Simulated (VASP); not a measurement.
Here is a VASP 6.6.1 calculation.

File INCAR:

```
ALGO = Normal
EDIFF = 1E-6
ENCUT = 500
GGA = PE
GGA_COMPAT = F
ISIF = 2
ISMEAR = 0
LASPH = T
LCHARG = T
LELF = T
LREAL = F
LVHAR = T
LWAVE = F
NBANDS = 31
NELM = 120
PREC = Accurate
SIGMA = 0.15
```

The input KPOINTS:

```
k-points
0
Gamma
  4 4 2
```

Contents of POSCAR:

```
Ga2SnSe
1.0
    3.8612153831     -0.0000000030      0.0000000000
   -1.9306076890      3.3439106127      0.0000000000
    0.0000000000      0.0000000000      7.2474998814
Ga Sn Se
2 1 1
Direct
    0.3333333333      0.6666666667      0.2259542578
    0.6666666667      0.3333333333      0.7740457422
    0.0000000000      0.0000000000      0.5000000000
    0.0000000000      0.0000000000      0.0000000000
```

Potentials or basis: VASP PAW PBE potentials, release 64 (Ga_d, Sn_d, Se).

Command:

```bash
$ cat potpaw_PBE.64/Ga_d/POTCAR potpaw_PBE.64/Sn_d/POTCAR potpaw_PBE.64/Se/POTCAR > POTCAR
$ mpirun -np 1 vasp_std > vasp.out
```

Problem. Estimate the pressure.

Solution. -0.2 GPa.

Problem. Estimate the band gap on the k mesh.

Solution. Zero (bands 23 and 24 overlap by 3.75 eV).

Forces in eV/Å, atoms in the order of the input:
```
Ga   0.000  0.000  0.060
Ga   0.000  0.000 -0.060
Sn   0.000  0.000  0.000
Se   0.000  0.000  0.000
```

Caveat: the k points lie up to 0.47 Å⁻¹ apart, too coarse for converged energies and pressures of a metal; spin-orbit coupling is left out, which moves the levels of the heavy elements.

The PBE single point behind this (4 atoms in its input) took 42 s (wall time) on one MPI rank of Intel Xeon 8481C. The host was shared, so the time is rough.
